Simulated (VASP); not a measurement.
# ZnSe (R3m) in VASP: notebook, part 2 of 2

VASP 6.6.1. The steps go on from the part before.

**3. Single point, PBEsol, non-collinear spin, zero start, spin-orbit coupling (atom 1 moved by [-0.01, -0.01, -0.01] A)**

Input file INCAR:

```
PREC     = Accurate       # precision mode
ENCUT    = 500            # plane-wave cutoff, eV
EDIFF    = 1E-6           # SCF threshold, eV
ISMEAR   = 0              # smearing method
SIGMA    = 0.01           # smearing width, eV
LREAL    = False          # projectors in reciprocal space
LASPH    = True           # aspherical terms in the spheres
NELM     = 200            # most SCF steps
ALGO     = Normal         # electronic algorithm
ISIF     = 2              # what is computed and relaxed
LWAVE    = False          # write WAVECAR
LCHARG   = False          # write CHGCAR
MAGMOM   = 0 0 0 0 0 0    # initial moments
LORBIT   = 11             # projections on sites
LSORBIT  = True           # spin-orbit coupling
GGA_COMPAT= False        
LORBMOM  = True         
GGA      = PS             # functional
NBANDS   = 30             # bands
```

Input file KPOINTS:

```
Automatic mesh
0
Gamma
  8 8 8
```

Input file POSCAR:

```
ZnSe
1.0
    0.0000000000      2.8165910741      2.8165910741
    2.8165910741      0.0000000000      2.8165910741
    2.8165910741      2.8165910741      0.0000000000
Zn Se
1 1
Direct
   -0.0017751956     -0.0017751956     -0.0017751956
    0.7500000000      0.7500000000      0.7500000000
```

Potentials or basis: VASP PAW PBE potentials, release 64 (Zn, Se).

Launch:

```sh
$ cat potpaw_PBE.64/Zn/POTCAR potpaw_PBE.64/Se/POTCAR > POTCAR
$ mpirun -np 1 vasp_ncl > vasp.out
```

OUTCAR:

```text
PREC = Accurate
   ENCUT = 500
   EDIFF = 1E-6
   ISMEAR = 0
   LREAL = False
   LASPH = True
   NELM = 200
   ISIF = 2
   LORBIT = 11
   LSORBIT = True
   GGA = PS

 ion  position               nearest neighbor table
   1  0.998  0.998  0.998-   2 2.42   2 2.45   2 2.45   2 2.45
   2  0.750  0.750  0.750-   1 2.42   1 2.45   1 2.45   1 2.45

  LATTYP: Found a face centered cubic cell.
 ALAT       =     5.6331821482

  Lattice vectors:

 A1 = (   0.0000000000,   2.8165910741,   2.8165910741)
 A2 = (   2.8165910741,   0.0000000000,   2.8165910741)
 A3 = (   2.8165910741,   2.8165910741,   0.0000000000)

Analysis of symmetry for initial positions (statically):
=====================================================================
 Subroutine PRICEL returns:
 Original cell was already a primitive cell.

 Routine SETGRP: Setting up the symmetry group for a
 face centered cubic supercell.

 Subroutine GETGRP returns: Found  6 space group operations
 (whereof  6 operations were pure point group operations)
 out of a pool of 48 trial point group operations.

The static configuration has the point symmetry C_3v.

Analysis of symmetry for dynamics (positions and initial velocities):
=====================================================================
 Subroutine PRICEL returns:
 Original cell was already a primitive cell.

 Routine SETGRP: Setting up the symmetry group for a
 face centered cubic supercell.

 Subroutine GETGRP returns: Found  6 space group operations
 (whereof  6 operations were pure point group operations)
 out of a pool of 48 trial point group operations.

The dynamic configuration has the point symmetry C_3v.

Analysis of structural, dynamic, and magnetic symmetry:
=====================================================================
 Subroutine PRICEL returns:
 Original cell was already a primitive cell.

 Routine SETGRP: Setting up the symmetry group for a
 face centered cubic supercell.

 Subroutine GETGRP returns: Found  6 space group operations
 (whereof  6 operations were pure point group operations)
 out of a pool of 48 trial point group operations.

The overall configuration has the point symmetry C_3v.

 Subroutine INISYM returns: Found  6 space group operations
 (whereof  6 operations are pure point group operations),
 and found     1 'primitive' translations

----------------------------------------------------------------------------------------

                                     Primitive cell

  volume of cell :      44.6891

  direct lattice vectors                    reciprocal lattice vectors
     0.000000000  2.816591074  2.816591074    -0.177519557  0.177519557  0.177519557
     2.816591074  0.000000000  2.816591074     0.177519557 -0.177519557  0.177519557
     2.816591074  2.816591074  0.000000000     0.177519557  0.177519557 -0.177519557

  length of vectors
     3.983261297  3.983261297  3.983261297     0.307472892  0.307472892  0.307472892

[... 145 lines left out ...]
      5      -5.0836      1.00000
      6      -5.0836      1.00000
[... 781 lines left out ...]
     29      13.3017      0.00000
     30      13.3080      0.00000

 [... further k-points ...]
[... 5 lines left out ...]
  --------------------------------------------------------------------------------------
  -------------------------------------------------------------------------------------
  Total        0.0927734      0.0927734      0.0927734      0.0604876      0.0604876      0.0604876
  in kB        3.3260811      3.3260811      3.3260811      2.1685807      2.1685807      2.1685807
  external PRESSURE =       3.3260811 kB  Pullay stress =       0.0000000 kB

 VOLUME and BASIS-vectors are now :
 -----------------------------------------------------------------------------
  energy-cutoff  :      500.00
  volume of cell :       44.69
      direct lattice vectors                 reciprocal lattice vectors
     0.000000000  2.816591074  2.816591074    -0.177519557  0.177519557  0.177519557
     2.816591074  0.000000000  2.816591074     0.177519557 -0.177519557  0.177519557
     2.816591074  2.816591074  0.000000000     0.177519557  0.177519557 -0.177519557

 POSITION                                       TOTAL-FORCE (eV/Angst)
 -----------------------------------------------------------------------------------
      5.62318      5.62318      5.62318         0.060470      0.060470      0.060470
      4.22489      4.22489      4.22489        -0.060470     -0.060470     -0.060470
 -----------------------------------------------------------------------------------
    total drift:                                0.000013      0.000013      0.000013

  FREE ENERGIE OF THE ION-ELECTRON SYSTEM (eV)
  ---------------------------------------------------
  free  energy   TOTEN  =        -6.7948730789 eV

  energy  without entropy=       -6.7948730789  energy(sigma->0) =       -6.79487308

 orbital moment (x)

 # of ion     p       d       tot
 ----------------------------------------
  1         0.000   0.000   0.000
  2         0.000  -0.000   0.000
 ----------------------------------------
            0.000   0.000   0.000

 orbital moment (y)

 # of ion     p       d       tot
 ----------------------------------------
  1         0.000  -0.000  -0.000
  2         0.000   0.000   0.000
 ----------------------------------------
            0.000  -0.000  -0.000

 orbital moment (z)

 # of ion     p       d       tot
 ----------------------------------------
  1         0.000   0.000   0.000
  2         0.000   0.000   0.000
 ----------------------------------------
            0.000   0.000   0.000

 Spin-Orbit-Coupling matrix elements

 Ion:    1  E_soc:     -0.0088031
 l=   1
     0.0000000    -0.0004965    -0.0004965
    -0.0004965     0.0000000    -0.0004965
    -0.0004965    -0.0004965     0.0000000
 l=   2
     0.0000000    -0.0001958     0.0000000    -0.0001958    -0.0007748
    -0.0001958     0.0000000    -0.0005811    -0.0001958    -0.0001937
     0.0000000    -0.0005811     0.0000000    -0.0005811     0.0000000
    -0.0001958    -0.0001958    -0.0005811     0.0000000    -0.0001937
    -0.0007748    -0.0001937     0.0000000    -0.0001937     0.0000000
 l=   3
     0.0000000     0.0000000     0.0000000     0.0000000     0.0000000     0.0000000     0.0000000
     0.0000000     0.0000000     0.0000000     0.0000000     0.0000000     0.0000000     0.0000000
     0.0000000     0.0000000     0.0000000     0.0000000     0.0000000     0.0000000     0.0000000
     0.0000000     0.0000000     0.0000000     0.0000000     0.0000000     0.0000000     0.0000000
     0.0000000     0.0000000     0.0000000     0.0000000     0.0000000     0.0000000     0.0000000
     0.0000000     0.0000000     0.0000000     0.0000000     0.0000000     0.0000000     0.0000000
     0.0000000     0.0000000     0.0000000     0.0000000     0.0000000     0.0000000     0.0000000

 Ion:    2  E_soc:     -0.0368885
 l=   1
     0.0000000    -0.0061396    -0.0061396
    -0.0061396     0.0000000    -0.0061396
    -0.0061396    -0.0061396     0.0000000
 l=   2
     0.0000000    -0.0000040     0.0000000    -0.0000040    -0.0000044
    -0.0000040     0.0000000    -0.0000033    -0.0000040    -0.0000011
     0.0000000    -0.0000033     0.0000000    -0.0000033     0.0000000
    -0.0000040    -0.0000040    -0.0000033     0.0000000    -0.0000011
    -0.0000044    -0.0000011     0.0000000    -0.0000011     0.0000000
 l=   3
     0.0000000     0.0000000     0.0000000     0.0000000     0.0000000     0.0000000     0.0000000
     0.0000000     0.0000000     0.0000000     0.0000000     0.0000000     0.0000000     0.0000000
     0.0000000     0.0000000     0.0000000     0.0000000     0.0000000     0.0000000     0.0000000
     0.0000000     0.0000000     0.0000000     0.0000000     0.0000000     0.0000000     0.0000000
     0.0000000     0.0000000     0.0000000     0.0000000     0.0000000     0.0000000     0.0000000
     0.0000000     0.0000000     0.0000000     0.0000000     0.0000000     0.0000000     0.0000000
     0.0000000     0.0000000     0.0000000     0.0000000     0.0000000     0.0000000     0.0000000

 total charge

# of ion       s       p       d       tot
------------------------------------------
    1        0.542   0.465   9.786  10.793
    2        1.437   2.421   0.032   3.891
--------------------------------------------------
tot          1.980   2.887   9.818  14.684

 magnetization (x)

# of ion       s       p       d       tot
------------------------------------------
    1       -0.000   0.000   0.000  -0.000
    2        0.000   0.000   0.000   0.000
--------------------------------------------------
tot         -0.000   0.000   0.000  -0.000

 magnetization (y)

# of ion       s       p       d       tot
------------------------------------------
    1        0.000   0.000   0.000   0.000
    2        0.000   0.000   0.000   0.000
--------------------------------------------------
tot          0.000   0.000   0.000   0.000

 magnetization (z)

# of ion       s       p       d       tot
------------------------------------------
    1        0.000   0.000   0.000   0.000
    2        0.000   0.000   0.000   0.000
--------------------------------------------------
tot          0.000   0.000   0.000   0.000
```

It took 7.6 min on 1 thread of Oxide Virtual Turin-like, shared host; peak memory 0.38 GiB.

What came out:

```yaml
Free_energy: -6.7949 eV
Pressure: 0.3 GPa
Largest_force: 0.105 eV/Å
Net_moment: 0.00 μB per cell
Valence_electrons_inside_the_program's_atomic_spheres: Zn 10.79; Se 3.89
```

Forces in eV/Å, atoms in the order of the input:
```
Zn   0.060  0.060  0.060
Se  -0.060 -0.060 -0.060
```

Stress tensor (GPa, compression positive):
```
0.33 0.22 0.22
0.22 0.33 0.22
0.22 0.22 0.33
```

Moments on the atoms (μB; x, y, z):
```
Zn  0.00 0.00 0.00
Se  0.00 0.00 0.00
```

Caveat: the cell differs from its parent crystal (atom 1 moved by [-0.01, -0.01, -0.01] A); the PAW data sets were made with another functional, which shifts forces and pressure a little.
